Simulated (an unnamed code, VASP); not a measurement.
**La8Bi5Sb3: VASP beside the unnamed code**

```
La Bi Sb
1.0
     0.00000    6.56500    6.56500
     6.56500    0.00000    6.56500
     6.56500    6.56500    0.00000
La Bi Sb
8 5 3
Direct
  0.00000 0.00000 0.00000
  0.00000 0.00000 0.50000
  0.00000 0.50000 0.00000
  0.00000 0.50000 0.50000
  0.50000 0.00000 0.00000
  0.50000 0.00000 0.50000
  0.50000 0.50000 0.00000
  0.50000 0.50000 0.50000
  0.25000 0.25000 0.25000
  0.25000 0.25000 0.75000
  0.25000 0.75000 0.25000
  0.75000 0.75000 0.25000
  0.75000 0.75000 0.75000
  0.25000 0.75000 0.75000
  0.75000 0.25000 0.25000
  0.75000 0.25000 0.75000
```

Alike in both runs: task single point; functional PBEsol; k mesh 3 × 3 × 3; occupations fermi-dirac, width 0.1 eV; no spin polarisation.

```csv
,VASP,unnamed code
version,VASP 6.6.1,unnamed code
potentials or method,"VASP PAW PBE potentials, release 64 (La, Bi_d, Sb), cutoff 500 eV","plane waves, PAW"
valence electrons in the cell,178,208
```

|  | VASP | unnamed code | unnamed code less VASP |
| --- | --- | --- | --- |
| pressure (GPa) | -1.2 | -1.1 | +0.07 |
| rms of the force components (eV/Å) | 0.068 | 0.070 | +0.0023 |

VASP's potentials were made for PBE, not for PBEsol. VASP's potentials hold 178 valence electrons a cell and the unnamed code's 208, so a difference there can come from the potentials and not from the codes.

Neither program's run includes spin-orbit coupling.
